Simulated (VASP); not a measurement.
# SrO (Fm-3m) in VASP: vibrations by perturbation theory with PBEsol

Aim: the vibrations by perturbation theory of SrO with PBEsol.

Everything below comes from runs of VASP 6.6.1. Logs are shortened: lines on timing, memory, paths and dates and some standing lists are left out, and cuts for length are marked.

### 1 The cell of the first run

The structure is cubic, space group Fm-3m (No. 225). The conventional cell has a = 5.122 Å, b = 5.122 Å, c = 5.122 Å, α = 90.00°, β = 90.00°, γ = 90.00°. Sr (site symmetry m-3m) has 6 O at 2.56 Å within 3.4 Å. O (site symmetry m-3m) has 6 Sr at 2.56 Å within 3.4 Å.

### 2 Vibrations by perturbation theory, PBEsol

Contents of INCAR:

```
PREC = Accurate
ENCUT = 600
EDIFF = 1E-8
ISMEAR = 0
SIGMA = 0.01
LREAL = False
LASPH = True
NELM = 120
ALGO = Normal
ISIF = 2
LWAVE = False
LCHARG = False
GGA = PS
IBRION = 8
NSW = 1
GGA_COMPAT = False
```

Contents of KPOINTS:

```
Automatic mesh
0
Gamma
  8 8 8
```

Contents of POSCAR:

```
SrO
1.0
    0.0000000000      2.5611896556      2.5611896556
    2.5611896556      0.0000000000      2.5611896556
    2.5611896556      2.5611896556      0.0000000000
Sr O
1 1
Direct
    0.5000000000      0.5000000000      0.5000000000
    0.0000000000      0.0000000000      0.0000000000
```

Potentials or basis: VASP PAW PBE potentials, release 64 (Sr_sv, O).

Started as:

```console
$ cat potpaw_PBE.64/Sr_sv/POTCAR potpaw_PBE.64/O/POTCAR > POTCAR
$ mpirun -np 1 vasp_std > vasp.out
```

OUTCAR:

```text
PREC = Accurate
   ENCUT = 600
   EDIFF = 1E-8
   ISMEAR = 0
   LREAL = False
   LASPH = True
   NELM = 120
   ISIF = 2
   GGA = PS
   IBRION = 8
   NSW = 1

 ion  position               nearest neighbor table
   1  0.500  0.500  0.500-   2 2.56   2 2.56   2 2.56   2 2.56   2 2.56   2 2.56
   2  0.000  0.000  0.000-   1 2.56   1 2.56   1 2.56   1 2.56   1 2.56   1 2.56

  LATTYP: Found a face centered cubic cell.
 ALAT       =     5.1223793112

  Lattice vectors:

 A1 = (   0.0000000000,   2.5611896556,   2.5611896556)
 A2 = (   2.5611896556,   0.0000000000,   2.5611896556)
 A3 = (   2.5611896556,   2.5611896556,   0.0000000000)

Analysis of symmetry for initial positions (statically):
=====================================================================
 Subroutine PRICEL returns:
 Original cell was already a primitive cell.

 Routine SETGRP: Setting up the symmetry group for a
 face centered cubic supercell.

 Subroutine GETGRP returns: Found 48 space group operations
 (whereof 48 operations were pure point group operations)
 out of a pool of 48 trial point group operations.

The static configuration has the point symmetry O_h .

Analysis of symmetry for dynamics (positions and initial velocities):
=====================================================================
 Subroutine PRICEL returns:
 Original cell was already a primitive cell.

 Routine SETGRP: Setting up the symmetry group for a
 face centered cubic supercell.

 Subroutine GETGRP returns: Found 48 space group operations
 (whereof 48 operations were pure point group operations)
 out of a pool of 48 trial point group operations.

The dynamic configuration has the point symmetry O_h .

 Subroutine INISYM returns: Found 48 space group operations
 (whereof 48 operations are pure point group operations),
 and found     1 'primitive' translations

----------------------------------------------------------------------------------------

[... 521 lines left out ...]

 VOLUME and BASIS-vectors are now :
 -----------------------------------------------------------------------------
  energy-cutoff  :      600.00
  volume of cell :       33.60
      direct lattice vectors                 reciprocal lattice vectors
     0.000000000  2.561189656  2.561189656    -0.195221779  0.195221779  0.195221779
     2.561189656  0.000000000  2.561189656     0.195221779 -0.195221779  0.195221779
     2.561189656  2.561189656  0.000000000     0.195221779  0.195221779 -0.195221779

 POSITION                                       TOTAL-FORCE (eV/Angst)
 -----------------------------------------------------------------------------------
      2.56119      2.56119      2.56119         0.000000      0.000000     -0.000000
      0.00000      0.00000      0.00000         0.000000      0.000000      0.000000
 -----------------------------------------------------------------------------------
    total drift:                               -0.000000      0.000000      0.000000

  FREE ENERGIE OF THE ION-ELECTRON SYSTEM (eV)
  ---------------------------------------------------
  free  energy   TOTEN  =       -12.6405434611 eV

  energy  without entropy=      -12.6405434611  energy(sigma->0) =      -12.64054346

[... ionic steps 2 to 3 ...]

--------------------------------------- Ionic step        4  -------------------------------------------

------------------------ aborting loop because EDIFF is reached ----------------------------------------

[... ionic steps 5 to 6 ...]

--------------------------------------- Ionic step        7  -------------------------------------------

 Free energy of the ion-electron system (eV)
  ---------------------------------------------------
  ---------------------------------------------------
  free energy    TOTEN  =        -0.36393728 eV

  energy without entropy =       -0.36393728

------------------------ aborting loop because EDIFF is reached ----------------------------------------

 INTERNAL STRAIN TENSOR  FOR ION    2  DIRECTION 1   (eV/Angst):
 -----------------------------------------------------------------------------
     0.00055 -0.00000 -0.00000
    -0.00000 -0.00376 -0.00000
     0.00000 -0.00000 -0.00376

 INTERNAL STRAIN TENSOR FOR ION    2 for displacements in x,y,z  (eV/Angst):
          X           Y           Z          XY          YZ          ZX
  --------------------------------------------------------------------------------
  x     0.00000     0.00000     0.00000     0.00000     0.00000     0.00000
  y     0.00000     0.00000     0.00000     0.00000     0.00000     0.00000
  z     0.00000     0.00000     0.00000     0.00000     0.00000     0.00000

 SECOND DERIVATIVES (NOT SYMMETRIZED)
 ------------------------------------
               1X          1Y          1Z          2X          2Y          2Z
  1X    -2.195389    0.000000    0.000000    2.195389    0.000000    0.000000
  1Y     0.000000   -2.195389    0.000000    0.000000    2.195389    0.000000
  1Z     0.000000    0.000000   -2.195389    0.000000    0.000000    2.195389
  2X     2.183684    0.000000    0.000000   -2.183684    0.000000    0.000000
  2Y     0.000000    2.183684    0.000000    0.000000   -2.183684    0.000000
  2Z     0.000000    0.000000    2.183684    0.000000    0.000000   -2.183684

 Eigenvectors and eigenvalues of the dynamical matrix
 ----------------------------------------------------

   1 f  =    6.283269 THz    39.478946 2PiTHz  209.587306 cm-1    25.985502 meV
             X         Y         Z           dx          dy          dz
      2.561190  2.561190  2.561190     0.000000    0.393840    0.000000
      0.000000  0.000000  0.000000     0.000000   -0.919179    0.000000
[... 21 lines left out ...]
   6 f/i=    0.006080 THz     0.038202 2PiTHz    0.202808 cm-1     0.025145 meV
             X         Y         Z           dx          dy          dz
      2.561190  2.561190  2.561190     0.000000    0.000000    0.919179
      0.000000  0.000000  0.000000     0.000000    0.000000    0.393840

--------------------------------------------------------------------------------------------------------

 ELASTIC MODULI CONTR FROM IONIC RELAXATION (kBar)
 Direction    XX          YY          ZZ          XY          YZ          ZX
 --------------------------------------------------------------------------------
 XX           0.0000      0.0000      0.0000      0.0000      0.0000      0.0000
 YY           0.0000      0.0000      0.0000      0.0000      0.0000      0.0000
 ZZ           0.0000      0.0000      0.0000      0.0000      0.0000      0.0000
 XY           0.0000      0.0000      0.0000      0.0000      0.0000      0.0000
 YZ           0.0000      0.0000      0.0000      0.0000      0.0000      0.0000
 ZX           0.0000      0.0000      0.0000      0.0000      0.0000      0.0000
 --------------------------------------------------------------------------------
```

Run time: 5.2 min. Hardware: 1 thread of Intel Xeon Platinum 8259CL at 2.50GHz (Skylake/Cascade Lake), shared host; peak memory 0.23 GiB.

What came out:

| Property | Result |
| --- | --- |
| Highest phonon frequency at Γ, LO-TO splitting left out | 210 cm⁻¹ |

Phonon frequencies in cm⁻¹ (negative: imaginary):
| q point | frequencies |
| --- | --- |
| (0.000, 0.000, 0.000) | 0 0 0 210 210 210 |
